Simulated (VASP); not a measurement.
AlGa3N4:

```
CELL_PARAMETERS angstrom
3.15985 0.00000 0.00000
0.00000 3.15985 0.00000
0.00000 0.00000 8.91858
ATOMIC_POSITIONS crystal
Al 0.00000 0.00000 0.00000
N 0.00000 0.50000 0.11762
N 0.50000 0.00000 0.37309
N 0.00000 0.50000 0.62691
N 0.50000 0.00000 0.88238
Ga 0.50000 0.50000 0.24591
Ga 0.00000 0.00000 0.50000
Ga 0.50000 0.50000 0.75409
```

Base run:

- Program: VASP 6.6.1
- Functional: PBE
- Potentials or basis: VASP PAW PBE potentials, release 64 (Al, N, Ga_d)
- Cutoff: 600 eV
- k mesh: 8 × 8 × 4
- Occupations: fermi-dirac, width 0.02 eV
- Spin: no spin polarisation

Its results: band gap on the k mesh 2.26 eV; pressure 5.6 GPa; largest force 0.107 eV/Å.

The run is repeated on the same cell with these changes: functional from PBE to r2SCAN; cutoff from 600 eV to 660 eV; occupations from fermi-dirac, width 0.02 eV to gaussian, width 0.01 eV. What comes out?

Band gap on the k mesh 2.71 eV; pressure 0.7 GPa; largest force 0.090 eV/Å.

Caveats: the cell stands under pressure (at least some runs); the PAW data sets were made with another functional, which shifts forces and pressure a little (at least some runs).

A k mesh can miss the band edges.

Wall-clock times with 8 atoms in the input: PBE single point, 2.1 min; r2SCAN single point, 13 min. They ran on one MPI rank of virtual AMD Turin. Launch command: `mpirun -np 1 vasp_std > vasp.out`. This isn't a like-for-like benchmark. The hosts were shared with other jobs, which can slow a run.
